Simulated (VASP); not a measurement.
AlSi15C15 (a cell with a defect), 31 atoms in the cell. The cell holds a defect, 31 atoms: a = 6.188 Å, b = 6.188 Å, c = 10.129 Å, α = 90.00°, β = 90.00°, γ = 120.00°. 

* Program: VASP 6.6.1
* Task: single point
* Functional: PBE
* Potentials or basis: VASP PAW PBE potentials, release 64 (Si, Al, C)
* Cutoff: 520 eV
* k mesh: 1 × 1 × 1, shifted
* Occupations: fermi-dirac, width 0.01 eV
* Spin: no spin polarisation
* Dipole correction: no
* Further INCAR settings: LREAL = Auto; ALGO = Normal; EDIFF = 1e-06; NBANDS = 82

Potentials or basis: VASP PAW PBE potentials, release 64 (Si, Al, C).

Launch:

```bash
$ cat potpaw_PBE.64/Si/POTCAR potpaw_PBE.64/Al/POTCAR potpaw_PBE.64/C/POTCAR > POTCAR
$ mpirun -np 1 vasp_std > vasp.out
```

Hardware: 1 thread of Intel(R) Xeon(R) Processor (Emerald Rapids), with other jobs on the host.

**Question.** How long does it take, and how much memory?

**Answer.** Run time: 7.3 min on 1 thread of Intel(R) Xeon(R) Processor (Emerald Rapids), with other jobs on the host, peak memory 0.48 GiB. Counts: scf iterations 15, k points 6.
